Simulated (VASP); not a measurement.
# Te2Mo in VASP: single point with PBEsol+D3(BJ)

Aim: the single point of Te2Mo with PBEsol+D3(BJ).

All numbers are computed with VASP 6.6.1; they aren't measurements. Logs are shortened: lines on timing, memory, paths and dates and some standing lists are left out, and cuts for length are marked.

## 1. The cell of the first run

The cell holds a slab with vacuum, 3 atoms: a = 3.507 Å, b = 3.507 Å, c = 24.700 Å, α = 90.00°, β = 90.00°, γ = 120.00°.

## 2. Single point, PBEsol+D3(BJ)

INCAR

```
SYSTEM = Te2Mo
PREC = Accurate
ENCUT = 400
EDIFF = 1E-6
ISMEAR = 0
SIGMA = 0.04
LREAL = .FALSE.
LASPH = .TRUE.
NELM = 120
ALGO = Normal
ISIF = 2
LWAVE = .FALSE.
LCHARG = .FALSE.
LDIPOL = .TRUE.
IDIPOL = 3
DIPOL = 0.5 0.5 0.382
GGA = PS
IVDW = 12
NBANDS = 20
GGA_COMPAT = .FALSE.
NELMDL = -8
```

KPOINTS

```
Automatic mesh
0
G
  12 12 1
  0 0 0
```

POSCAR

```
Te2Mo
1.0
    3.5068483679      0.0000000000      0.0000000000
   -1.7534241840      3.0370197738      0.0000000000
    0.0000000000      0.0000000000     24.7000000000
Te Mo
2 1
Direct
    0.6666666667      0.3333333333      0.3093621583
    0.6666666667      0.3333333333      0.4543147716
    0.3333333333      0.6666666667      0.3818320340
```

Potentials or basis: VASP PAW PBE potentials, release 64 (Te, Mo_sv).

Started as:

```console
$ cat potpaw_PBE.64/Te/POTCAR potpaw_PBE.64/Mo_sv/POTCAR > POTCAR
$ mpirun -np 1 vasp_std > vasp.out
```

OUTCAR:

```text
SYSTEM = Te2Mo
   PREC = Accurate
   ENCUT = 400
   EDIFF = 1E-6
   ISMEAR = 0
   LREAL = .FALSE.
   LASPH = .TRUE.
   NELM = 120
   ISIF = 2
   GGA = PS
   IVDW = 12
   NELMDL = -8
 IVDW          = 12

 ion  position               nearest neighbor table
   1  0.667  0.333  0.309-   3 2.70   3 2.70   3 2.70   2 3.58
   2  0.667  0.333  0.454-   3 2.70   3 2.70   3 2.70   1 3.58
   3  0.333  0.667  0.382-   1 2.70   1 2.70   1 2.70   2 2.70   2 2.70   2 2.70

  LATTYP: Found a hexagonal cell.
 ALAT       =     3.5068483679
 C/A-ratio  =     7.0433612773

  Lattice vectors:

 A1 = (   3.5068483679,   0.0000000000,   0.0000000000)
 A2 = (  -1.7534241840,   3.0370197738,   0.0000000000)
 A3 = (   0.0000000000,   0.0000000000,  24.7000000000)

Analysis of symmetry for initial positions (statically):
=====================================================================
 Subroutine PRICEL returns:
 Original cell was already a primitive cell.

 Routine SETGRP: Setting up the symmetry group for a
 hexagonal supercell.

 Subroutine GETGRP returns: Found  6 space group operations
 (whereof  6 operations were pure point group operations)
 out of a pool of 24 trial point group operations.

The static configuration has the point symmetry C_3v.

Analysis of symmetry for dynamics (positions and initial velocities):
=====================================================================
 Subroutine PRICEL returns:
 Original cell was already a primitive cell.

 Routine SETGRP: Setting up the symmetry group for a
 hexagonal supercell.

 Subroutine GETGRP returns: Found  6 space group operations
 (whereof  6 operations were pure point group operations)
 out of a pool of 24 trial point group operations.

The dynamic configuration has the point symmetry C_3v.

 Subroutine INISYM returns: Found  6 space group operations
 (whereof  6 operations are pure point group operations),
 and found     1 'primitive' translations

----------------------------------------------------------------------------------------

                                     Primitive cell

  volume of cell :     263.0641

  direct lattice vectors                    reciprocal lattice vectors
     3.506848368  0.000000000  0.000000000     0.285156327  0.164635082  0.000000000
    -1.753424184  3.037019774  0.000000000     0.000000000  0.329270164  0.000000000
     0.000000000  0.000000000 24.700000000     0.000000000  0.000000000  0.040485830
[... 85 lines left out ...]
   NFREE  =      0    steps in history (QN), initial steepest desc. (CG)
   ISIF   =      2    stress and relaxation
   ISYM   =      2    0-nonsym 1-usesym 2-fastsym
   POTIM  = 0.5000    time-step for ionic-motion
   TEBEG  =    0.0;   TEEND  =   0.0 temperature during run
   PSTRESS=    0.0 pullay stress
   NELECT =      26.0000    total number of electrons
   NUPDOWN=      -1.0000    fix difference up-down
   EMIN   =  10.00;   EMAX   =-10.00  energy-range for DOS
   EFERMI =   0.00;   METHOD = LEGACY
   ISMEAR =     0;   SIGMA  =   0.04  broadening in eV -4-tet -1-fermi 0-gaus
   EFERMI_NEDOS =   21; number of points for ismear=-14 and -15
   IALGO  =     38    algorithm
   IMIX   =      4    mixing-type and parameters
     AMIX     =   0.40;   BMIX     =  1.00
     AMIX_MAG =   1.60;   BMIX_MAG =  1.00
  volume/ion in A,a.u.               =      87.69       591.75
  Fermi-wavevector in a.u.,A,eV,Ry     =   0.756912  1.430356  7.794994  0.572916
  Thomas-Fermi vector in A             =   1.855140
   LORBIT       =      0    0 simple, 1 ext, 2 COOP (PROOUT), +10 PAW based schemes
   GGA     = PS    functional components
   LHFCALC =     F    Hartree Fock is set to
   AEXX    =    0.0000 exact exchange contribution
   IVDW    =    12    specifies the selected vdW correction
   LEPSILON=     F    determine dielectric tensor
   LRPA    =     F    only Hartree local field effects (RPA)
 non-spin polarized calculation
 Gauss-broadening in eV      SIGMA  =   0.04
  energy-cutoff  :      400.00
  volume of cell :      263.06
 maximum number of plane-waves:      4804
 NGX is ok and might be reduce to    24
   NGX = 11   NGY = 11   NGZ = 81

 dipolmoment           0.000000      0.000000      0.000000 electrons x Angstroem

 number of electron      26.0000004 magnetization

 dipolmoment           0.000000      0.000000     -0.000025 electrons x Angstroem

 Free energy of the ion-electron system (eV)
  ---------------------------------------------------
  ext. energy  EPLUGINS =         0.00000000
  ---------------------------------------------------
  free energy    TOTEN  =       -19.61091863 eV

  energy without entropy =      -19.61091863  energy(sigma->0) =      -19.61091863

 E-fermi :  -0.9533     XC(G=0):  -3.4336

 val. band max:       -1.3240581203   @ k =   0.3333   0.3333   0.0000
 cond. band min:      -0.1707494214   @ k =   0.3333   0.3333   0.0000
 fundamental gap:      1.1533086989
 Fermi energy:        -0.9533414211

 k-point     1 :       0.0000    0.0000    0.0000
  band No.  band energies     occupation
      1     -61.8441      2.00000
      2     -36.0542      2.00000
      3     -35.9156      2.00000
      4     -35.9156      2.00000
      5     -14.0656      2.00000
      6     -13.0612      2.00000
[... 426 lines left out ...]
     19       3.8688      0.00000
     20       6.0796      0.00000

------------------------ aborting loop because EDIFF is reached ----------------------------------------

 vacuum level on the upper side and lower side of the slab       (xc-potential included)        -0.007        -0.006

 Edisp (eV)   -1.04448

 E8    (eV) :    -0.7390

  FORCE on cell =-STRESS in cart. coord.  units (eV):
  Direction    XX          YY          ZZ          XY          YZ          ZX
  --------------------------------------------------------------------------------------
  -------------------------------------------------------------------------------------
  Total      -1.31915    -1.31915     0.07358     0.00000     0.00000    -0.00000
  in kB      -8.03424    -8.03424     0.44816     0.00000     0.00000    -0.00000
  external pressure =       -5.21 kB  Pullay stress =        0.00 kB

 VOLUME and BASIS-vectors are now :
 -----------------------------------------------------------------------------
  energy-cutoff  :      400.00
  volume of cell :      263.06
      direct lattice vectors                 reciprocal lattice vectors
     3.506848368  0.000000000  0.000000000     0.285156327  0.164635082  0.000000000
    -1.753424184  3.037019774  0.000000000     0.000000000  0.329270164  0.000000000
     0.000000000  0.000000000 24.700000000     0.000000000  0.000000000  0.040485830

 POSITION                                       TOTAL-FORCE (eV/Angst)
 -----------------------------------------------------------------------------------
      1.75342      1.01234      7.64125         0.000000      0.000000     -0.052264
      1.75342      1.01234     11.22157        -0.000000      0.000000      0.048061
     -0.00000      2.02468      9.43125         0.000000      0.000000      0.004203
 -----------------------------------------------------------------------------------
    total drift:                                0.000001     -0.000000      0.000724

  FREE ENERGIE OF THE ION-ELECTRON SYSTEM (eV)
  ---------------------------------------------------
  free  energy   TOTEN  =       -20.6554031827 eV

  energy  without entropy=      -20.6554031827  energy(sigma->0) =      -20.65540318

 vacuum level on the upper side and lower side of the slab         3.643         3.643
```

OSZICAR:

```text
N       E                     dE             d eps       ncg     rms          rms(c)
DAV:   1     0.111776735962E+03    0.11178E+03   -0.11373E+04  1064   0.795E+02
DAV:   2    -0.122028290020E+02   -0.12398E+03   -0.12108E+03  1084   0.179E+02
DAV:   3    -0.202021504040E+02   -0.79993E+01   -0.79351E+01  1028   0.401E+01
[... 17 lines left out ...]
DAV:  21    -0.196108816401E+02   -0.25012E-04   -0.41271E-07   800   0.242E-03    0.226E-03
DAV:  22    -0.196109078112E+02   -0.26171E-04   -0.55393E-07   772   0.197E-03    0.199E-03
DAV:  23    -0.196109133729E+02   -0.55617E-05   -0.10023E-07   680   0.156E-03    0.621E-04
DAV:  24    -0.196109178085E+02   -0.44356E-05   -0.86832E-08   632   0.885E-04    0.700E-04
DAV:  25    -0.196109186347E+02   -0.82627E-06   -0.14627E-08   560   0.523E-04
   1 F= -.20655403E+02 E0= -.20655403E+02  d E =-.155860E-40
```

It took 2.1 min on 1 thread of Intel Xeon 8481C, shared host; peak memory 0.31 GiB.

Results:

| Quantity | Value |
| --- | --- |
| Free energy | -20.6554 eV |
| Largest force | 0.052 eV/Å |
| Band gap on the k mesh | 1.15 eV |
| Dispersion energy per atom | -0.348 eV |

Forces in eV/Å, atoms in the order of the input:
```
Te   0.000  0.000 -0.052
Te   0.000  0.000  0.048
Mo   0.000  0.000  0.004
```

Caveat: the PAW data sets were made with another functional, which shifts forces and pressure a little; spin-orbit coupling is left out, which moves the levels of the heavy elements.
